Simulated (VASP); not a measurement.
# ScIn3 (Pm-3m) in VASP: relaxation of volume and atoms at fixed shape with LDA

Aim: the relaxation of volume and atoms at fixed shape of ScIn3 with LDA.

Program: VASP 6.6.1. These are calculated values, not measurements. Logs are shortened: lines on timing, memory, paths and dates and some standing lists are left out, and cuts for length are marked.

### 1 The cell of the first run

The structure is cubic, space group Pm-3m (No. 221). Conventional cell: a = 4.460 Å, b = 4.460 Å, c = 4.460 Å, α = 90.00°, β = 90.00°, γ = 90.00°. Sc (site symmetry m-3m) has 12 In at 3.15 Å within 4.1 Å. In (site symmetry 4/mmm) has 4 Sc at 3.15 Å and 8 In at 3.15 Å within 4.1 Å.

### 2 Relaxation of volume and atoms at fixed shape, LDA

File INCAR:

```
SYSTEM = ScIn3
PREC = Accurate
ENCUT = 500
EDIFF = 1E-7
ISMEAR = 0
SIGMA = 0.05
LREAL = .False.
LASPH = .True.
NELM = 120
ALGO = Normal
ISIF = 8
LWAVE = .False.
LCHARG = .False.
GGA = CA
IBRION = 2
NSW = 80
EDIFFG = -0.01
GGA_COMPAT = .False.
NELMIN = 4
```

File KPOINTS:

```
regular mesh
0
Gamma
  5 5 5
  0 0 0
```

File POSCAR:

```
ScIn3
1.0
    4.4600000000      0.0000000000      0.0000000000
    0.0000000000      4.4600000000      0.0000000000
    0.0000000000      0.0000000000      4.4600000000
Sc In
1 3
Direct
    0.0000000000      0.0000000000      0.0000000000
    0.0000000000      0.5000000000      0.5000000000
    0.5000000000      0.0000000000      0.5000000000
    0.5000000000      0.5000000000      0.0000000000
```

Potentials or basis: VASP PAW LDA potentials, release 64 (Sc_sv, In_d).

The run is started by

```
$ cat potpaw_LDA.64/Sc_sv/POTCAR potpaw_LDA.64/In_d/POTCAR > POTCAR
$ mpirun -np 1 vasp_std > vasp.out
```

OUTCAR:

```text
SYSTEM = ScIn3
   PREC = Accurate
   ENCUT = 500
   EDIFF = 1E-7
   ISMEAR = 0
   LREAL = .False.
   LASPH = .True.
   NELM = 120
   ISIF = 8
   GGA = CA
   IBRION = 2
   NSW = 80
   EDIFFG = -0.01
   NELMIN = 4

 ion  position               nearest neighbor table
   1  0.000  0.000  0.000-   2 3.15   3 3.15   4 3.15   2 3.15   3 3.15   2 3.15   4 3.15   2 3.15
                             3 3.15   4 3.15   3 3.15   4 3.15
   2  0.000  0.500  0.500-   1 3.15   3 3.15   4 3.15   1 3.15   4 3.15   1 3.15   3 3.15   1 3.15
                             3 3.15   4 3.15   4 3.15   3 3.15
   3  0.500  0.000  0.500-   1 3.15   2 3.15   4 3.15   1 3.15   4 3.15   2 3.15   4 3.15   4 3.15
                             1 3.15   2 3.15   1 3.15   2 3.15
   4  0.500  0.500  0.000-   1 3.15   2 3.15   3 3.15   2 3.15   3 3.15   1 3.15   3 3.15   3 3.15
                             1 3.15   2 3.15   2 3.15   1 3.15

  LATTYP: Found a simple cubic cell.
 ALAT       =     4.4600000000

  Lattice vectors:

 A1 = (   4.4600000000,   0.0000000000,   0.0000000000)
 A2 = (   0.0000000000,   4.4600000000,   0.0000000000)
 A3 = (   0.0000000000,   0.0000000000,   4.4600000000)

Analysis of symmetry for initial positions (statically):
=====================================================================
 Subroutine PRICEL returns:
 Original cell was already a primitive cell.

 Routine SETGRP: Setting up the symmetry group for a
 simple cubic supercell.

 Subroutine GETGRP returns: Found 48 space group operations
 (whereof 48 operations were pure point group operations)
 out of a pool of 48 trial point group operations.

The static configuration has the point symmetry O_h .

Analysis of symmetry for dynamics (positions and initial velocities):
=====================================================================
 Subroutine PRICEL returns:
 Original cell was already a primitive cell.

 Routine SETGRP: Setting up the symmetry group for a
 simple cubic supercell.

 Subroutine GETGRP returns: Found 48 space group operations
 (whereof 48 operations were pure point group operations)
 out of a pool of 48 trial point group operations.

The dynamic configuration has the point symmetry O_h .

 Subroutine INISYM returns: Found 48 space group operations
 (whereof 48 operations are pure point group operations),
 and found     1 'primitive' translations

----------------------------------------------------------------------------------------

                                     Primitive cell

  volume of cell :      88.7165

  direct lattice vectors                    reciprocal lattice vectors
     4.460000000  0.000000000  0.000000000     0.224215247  0.000000000  0.000000000
     0.000000000  4.460000000  0.000000000     0.000000000  0.224215247  0.000000000
     0.000000000  0.000000000  4.460000000     0.000000000  0.000000000  0.224215247

  length of vectors
     4.460000000  4.460000000  4.460000000     0.224215247  0.224215247  0.224215247

  position of ions in fractional coordinates (direct lattice)
     0.000000000  0.000000000  0.000000000
     0.000000000  0.500000000  0.500000000
     0.500000000  0.000000000  0.500000000
     0.500000000  0.500000000  0.000000000

  ion indices of the primitive-cell ions
   primitive index   ion index
                 1           1
                 2           2
                 3           3
                 4           4

----------------------------------------------------------------------------------------

 KPOINTS: regular mesh

Automatic generation of k-mesh.
 Grid dimensions read from file:
 generate k-points for:    5    5    5

 Generating k-lattice:

  Cartesian coordinates                     Fractional coordinates (reciprocal lattice)
     0.044843049  0.000000000  0.000000000     0.200000000  0.000000000  0.000000000
     0.000000000  0.044843049  0.000000000     0.000000000  0.200000000  0.000000000
     0.000000000  0.000000000  0.044843049     0.000000000  0.000000000  0.200000000

  Length of vectors
     0.044843049  0.044843049  0.044843049

  Shift w.r.t. Gamma in fractional coordinates (k-lattice)
     0.000000000  0.000000000  0.000000000

 Subroutine IBZKPT returns following result:
 ===========================================

 Found     10 irreducible k-points:

 Following reciprocal coordinates:
            Coordinates               Weight
  0.000000  0.000000  0.000000      1.000000
  0.200000  0.000000  0.000000      6.000000
  0.400000  0.000000  0.000000      6.000000
  0.200000  0.200000  0.000000     12.000000
  0.400000  0.200000  0.000000     24.000000
  0.400000  0.400000  0.000000     12.000000
  0.200000  0.200000  0.200000      8.000000
  0.400000  0.200000  0.200000     24.000000
  0.400000  0.400000  0.200000     24.000000
  0.400000  0.400000  0.400000      8.000000
   k-points           NKPTS =     10   k-points in BZ     NKDIM =     10   number of bands    NBANDS=     30
   number of dos      NEDOS =    301   number of ions     NIONS =      4
   total plane-waves  NPLWV =  46656
   dimension x,y,z NGX =    36 NGY =   36 NGZ =   36
   dimension x,y,z NGXF=    72 NGYF=   72 NGZF=   72
   ions per type =               1   3
   NGX,Y,Z   is equivalent  to a cutoff of  13.42, 13.42, 13.42 a.u.
   NGXF,Y,Z  is equivalent  to a cutoff of  26.84, 26.84, 26.84 a.u.
 SYSTEM =  ScIn3
   PREC   = accura    normal or accurate (medium, high low for compatibility)
   ISTART =      0    job   : 0-new  1-cont  2-samecut
   ICHARG =      2    charge: 1-file 2-atom 10-const
   ISPIN  =      1    spin polarized calculation?
   LNONCOLLINEAR =      F non collinear calculations
   LSORBIT =      F    spin-orbit coupling
   LASPH  =      T    aspherical Exc in radial PAW
   ENCUT  =  500.0 eV  36.75 Ry    6.06 a.u.   8.13  8.13  8.13*2*pi/ulx,y,z
   NELM   =    120;   NELMIN=  4; NELMDL= -5     # of ELM steps
   EDIFF  = 0.1E-06   stopping-criterion for ELM
   LREAL  =      F    real-space projection
   EDIFFG = -.1E-01   stopping-criterion for IOM
   NSW    =     80    number of steps for IOM
   IBRION =      2    ionic relax: 0-MD 1-quasi-New 2-CG
   NFREE  =      1    steps in history (QN), initial steepest desc. (CG)
   ISIF   =      8    stress and relaxation
   ISYM   =      2    0-nonsym 1-usesym 2-fastsym
   POTIM  = 0.5000    time-step for ionic-motion
   TEBEG  =    0.0;   TEEND  =   0.0 temperature during run
   PSTRESS=    0.0 pullay stress
   NELECT =      50.0000    total number of electrons
   NUPDOWN=      -1.0000    fix difference up-down
   EMIN   =  10.00;   EMAX   =-10.00  energy-range for DOS
   EFERMI =   0.00;   METHOD = LEGACY
   ISMEAR =     0;   SIGMA  =   0.05  broadening in eV -4-tet -1-fermi 0-gaus
   EFERMI_NEDOS =   21; number of points for ismear=-14 and -15
   IALGO  =     38    algorithm
   IMIX   =      4    mixing-type and parameters
     AMIX     =   0.40;   BMIX     =  1.00
     AMIX_MAG =   1.60;   BMIX_MAG =  1.00
  volume/ion in A,a.u.               =      22.18       149.67
  Fermi-wavevector in a.u.,A,eV,Ry     =   1.352270  2.555419 24.880066  1.828633
  Thomas-Fermi vector in A             =   2.479622
   LORBIT       =      0    0 simple, 1 ext, 2 COOP (PROOUT), +10 PAW based schemes
   GGA     = CA    functional components
   LHFCALC =     F    Hartree Fock is set to
   AEXX    =    0.0000 exact exchange contribution
   IVDW    =     0    specifies the selected vdW correction
   LEPSILON=     F    determine dielectric tensor
   LRPA    =     F    only Hartree local field effects (RPA)
 conjugate gradient relaxation of ions
 non-spin polarized calculation
 Gauss-broadening in eV      SIGMA  =   0.05
  energy-cutoff  :      500.00
  volume of cell :       88.72
 maximum number of plane-waves:      2301
 NGX is ok and might be reduce to    36

--------------------------------------- Ionic step        1  -------------------------------------------

 number of electron      50.0000012 magnetization

 Free energy of the ion-electron system (eV)
  ---------------------------------------------------
  ext. energy  EPLUGINS =         0.00000000
  ---------------------------------------------------
  free energy    TOTEN  =       -17.97945828 eV

  energy without entropy =      -17.97564754  energy(sigma->0) =      -17.97755291

------------------------ aborting loop because EDIFF is reached ----------------------------------------

  FORCE on cell =-STRESS in cart. coord.  units (eV):
  Direction    XX          YY          ZZ          XY          YZ          ZX
  --------------------------------------------------------------------------------------
  -------------------------------------------------------------------------------------
  Total       -1.7352002     -1.7352002     -1.7352002      0.0000000     -0.0000000     -0.0000000
  in kB      -31.3368681    -31.3368681    -31.3368681      0.0000000     -0.0000000     -0.0000000
  external PRESSURE =     -31.3368681 kB  Pullay stress =       0.0000000 kB

 VOLUME and BASIS-vectors are now :
 -----------------------------------------------------------------------------
  energy-cutoff  :      500.00
  volume of cell :       88.72
      direct lattice vectors                 reciprocal lattice vectors
     4.460000000  0.000000000  0.000000000     0.224215247  0.000000000  0.000000000
     0.000000000  4.460000000  0.000000000     0.000000000  0.224215247  0.000000000
     0.000000000  0.000000000  4.460000000     0.000000000  0.000000000  0.224215247

 POSITION                                       TOTAL-FORCE (eV/Angst)
 -----------------------------------------------------------------------------------
      0.00000      0.00000      0.00000         0.000000      0.000000      0.000000
      0.00000      2.23000      2.23000         0.000000      0.000000      0.000000
      2.23000      0.00000      2.23000         0.000000      0.000000      0.000000
      2.23000      2.23000      0.00000         0.000000      0.000000      0.000000
 -----------------------------------------------------------------------------------
    total drift:                                0.000000      0.000000      0.000000

  FREE ENERGIE OF THE ION-ELECTRON SYSTEM (eV)
  ---------------------------------------------------
  free  energy   TOTEN  =       -17.9794582820 eV
[... 17 lines left out ...]
 VOLUME and BASIS-vectors are now :
 -----------------------------------------------------------------------------
  energy-cutoff  :      500.00
  volume of cell :       83.26
      direct lattice vectors                 reciprocal lattice vectors
     4.366662612  0.000000000  0.000000000     0.229007846  0.000000000  0.000000000
     0.000000000  4.366662612  0.000000000     0.000000000  0.229007846  0.000000000
     0.000000000  0.000000000  4.366662612     0.000000000  0.000000000  0.229007846

 POSITION                                       TOTAL-FORCE (eV/Angst)
 -----------------------------------------------------------------------------------
      0.00000      0.00000      0.00000         0.000000      0.000000      0.000000
      0.00000      2.18333      2.18333         0.000000      0.000000      0.000000
      2.18333      0.00000      2.18333         0.000000      0.000000      0.000000
      2.18333      2.18333      0.00000         0.000000      0.000000      0.000000
 -----------------------------------------------------------------------------------
    total drift:                                0.000000      0.000000      0.000000

  FREE ENERGIE OF THE ION-ELECTRON SYSTEM (eV)
  ---------------------------------------------------
  free  energy   TOTEN  =       -18.0136970532 eV

  energy  without entropy=      -18.0106570171  energy(sigma->0) =      -18.01217704

--------------------------------------- Ionic step        3  -------------------------------------------

 number of electron      49.9999972 magnetization

 Free energy of the ion-electron system (eV)
  ---------------------------------------------------
  ext. energy  EPLUGINS =         0.00000000
  ---------------------------------------------------
  free energy    TOTEN  =       -18.02009845 eV

  energy without entropy =      -18.01680480  energy(sigma->0) =      -18.01845163

 E-fermi :   8.6804     XC(G=0): -11.3757

 val. band max:        8.3981604760   @ k =   0.4000   0.0000   0.0000
 cond. band min:       8.7031813935   @ k =   0.2000   0.2000   0.0000
 fundamental gap:      0.3050209176
 Fermi energy:         8.6804079522

 k-point     1 :       0.0000    0.0000    0.0000
  band No.  band energies     occupation
      1     -40.5264      2.00000
      2     -19.5355      2.00000
      3     -19.5355      2.00000
      4     -19.5355      2.00000
      5      -6.5079      2.00000
      6      -6.4839      2.00000
[... 22 lines left out ...]
     29      11.2937      0.00000
     30      11.6387      0.00000
[... 308 lines left out ...]
 VOLUME and BASIS-vectors are now :
 -----------------------------------------------------------------------------
  energy-cutoff  :      500.00
  volume of cell :       84.74
      direct lattice vectors                 reciprocal lattice vectors
     4.392335190  0.000000000  0.000000000     0.227669328  0.000000000  0.000000000
     0.000000000  4.392335190  0.000000000     0.000000000  0.227669328  0.000000000
     0.000000000  0.000000000  4.392335190     0.000000000  0.000000000  0.227669328

 POSITION                                       TOTAL-FORCE (eV/Angst)
 -----------------------------------------------------------------------------------
      0.00000      0.00000      0.00000         0.000000      0.000000      0.000000
      0.00000      2.19617      2.19617         0.000000      0.000000      0.000000
      2.19617      0.00000      2.19617         0.000000      0.000000      0.000000
      2.19617      2.19617      0.00000         0.000000      0.000000      0.000000
 -----------------------------------------------------------------------------------
    total drift:                                0.000000      0.000000      0.000000

  FREE ENERGIE OF THE ION-ELECTRON SYSTEM (eV)
  ---------------------------------------------------
  free  energy   TOTEN  =       -18.0200984546 eV

  energy  without entropy=      -18.0168047989  energy(sigma->0) =      -18.01845163

 reached required accuracy - stopping structural energy minimisation
```

It took 46 s on 1 thread of Intel Xeon 8481C, shared host; peak memory 0.19 GiB.

What came out:

```
Free energy                           : -18.0201 eV
Relaxed volume                        : 21.18 Å³/atom
Relaxed cell                          : a = 4.392 Å, b = 4.392 Å, c = 4.392 Å, α = 90.00°, β = 90.00°, γ = 90.00°
Space group after relaxing (to 0.1 Å) : Pm-3m (No. 221)
Energy gained by relaxing             : 10.2 meV/atom
Ionic steps                           : 3
Pressure after relaxing               : 0.0 GPa
Band gap on the k mesh                : zero (bands 25 and 26 overlap by 2.29 eV)
```

The path:
```csv
step,energy change (eV),largest force (eV/Å),pressure (GPa),volume (Å³)
1,0.0000,0.0000,-3.13,88.72
2,-0.0342,0.0000,1.39,83.26
3,-0.0406,0.0000,0.00,84.74
```

Final structure:
```
Sc In
1.0
     4.39234    0.00000    0.00000
     0.00000    4.39234    0.00000
     0.00000    0.00000    4.39234
Sc In
1 3
Direct
  0.00000 0.00000 0.00000
  0.00000 0.50000 0.50000
  0.50000 0.00000 0.50000
  0.50000 0.50000 0.00000
```

Caveat: spin-orbit coupling is left out, which moves the levels of the heavy elements. Zero-point motion and thermal expansion aren't in these numbers.

The gap in the log of VASP goes by the Fermi energy; the results here count the filled bands.